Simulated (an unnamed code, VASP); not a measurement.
SnSe5 in VASP and in the unnamed code

```xyz
6
Lattice="6.5932 0.0000 0.0000 -3.2966 5.7099 0.0000 0.0000 0.0000 3.8423" Properties=species:S:1:pos:R:3 pbc="T T T"
Sn    0.0000    0.0000    0.0000
Se    4.3240    0.0000    1.9212
Se    3.2966    1.9033    0.0000
Se    1.1346    1.9652    1.9212
Se   -2.1620    3.7447    1.9212
Se    0.0000    3.8066    0.0000
```

Change from the starting cell: species swapped into the MgPt5 type (P-62m, No. 189).

Alike in both runs: task relaxation of cell and atoms; functional PBE; k mesh 6 × 6 × 10; occupations gaussian, width 0.1 eV; no spin polarisation.

|  | VASP | unnamed code |
| --- | --- | --- |
| version | VASP 6.6.1 | unnamed code |
| potentials or method | VASP PAW PBE potentials, release 64 (Sn_d, Se) | scalar-relativistic, plane waves, PAW |
| plane-wave cutoff (eV) | 600 | 420 |
| valence electrons in the cell | 44 | 94 |

|  | VASP | unnamed code | unnamed code less VASP |
| --- | --- | --- | --- |
| gap on the k mesh at the Fermi level, each at its own relaxed structure (eV) | none | none | - |
| relaxed volume (Å³/atom) | 23.65 | 23.67 | +0.013 |
| relaxed length of the cell vector where the two differ most in proportion (Å) | 3.918 | 3.914 | -0.0046 |

A gap of «none» marks a metal or a gap that the smearing closes. VASP's potentials hold 44 valence electrons a cell and the unnamed code's 94, so a difference there can come from the potentials and not from the codes.

Time and hardware:

- unnamed code: 181 s of wall time on 1 thread of an Arm Neoverse V1, started by `dft run input.yaml --threads 1 --pin off --max-ram 2560MiB --backend cpu --events-out ev --progress --plain --runs-dir out`.

Each time is that of a single run on a host shared with other jobs, which can slow it. The unnamed code's time covers its whole relaxation, of 5 steps. The unnamed code was a development build.
